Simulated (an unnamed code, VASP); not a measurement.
Two plane-wave programs on TaC

```
Ta C
1.0
     0.00000    2.25225    2.25225
     2.25225    0.00000    2.25225
     2.25225    2.25225    0.00000
Ta C
1 1
Cartesian
  0.0000 0.0000 0.0000
  2.2523 2.2523 2.2523
```

Alike in both runs: task single point; functional LDA; k mesh 10 × 10 × 10; occupations fermi-dirac, width 0.05 eV; no spin polarisation.

|  | VASP | unnamed code |
| --- | --- | --- |
| version | VASP 6.6.1 | unnamed code |
| potentials or method | VASP PAW LDA potentials, release 64 (Ta_pv, C) | JTH PAW LDA |
| plane-wave cutoff (eV) | 600 | 1290 |
| valence electrons in the cell | 15 | 17 |

The unnamed code gave:

| Item | Value |
| --- | --- |
| gap on the k mesh at the Fermi level (eV) | none |
| pressure (GPa) | -19.7 |

Problem. Estimate VASP's values.

Solution. gap on the k mesh at the Fermi level (eV): none; pressure (GPa): -18.0.

LDA's correlation is that of Perdew and Zunger in VASP and of Perdew and Wang (1992) in the unnamed code. A gap of «none» marks a metal or a gap that the smearing closes. VASP's potentials hold 15 valence electrons a cell and the unnamed code's 17, so a difference there can come from the potentials and not from the codes.

Neither program's run includes spin-orbit coupling.

Cost of the runs:

|  | VASP | unnamed code |
| --- | --- | --- |
| wall time | not given | 2.1 s |
| run on | 1 core | 2 threads |
| processor | Intel Xeon Platinum 8488C (Sapphire Rapids) | Arm Neoverse V2 |
| launch command | `mpirun -np 1 vasp_std > vasp.out` | `dft run input.yaml --threads 2 --pin off --max-ram 5120MiB --backend cpu --events-out ev --progress --plain --runs-dir out` |

Each time is that of a single run on a host shared with other jobs, which can slow it. A run may also have computed things that aren't shown. The unnamed code was a development build.
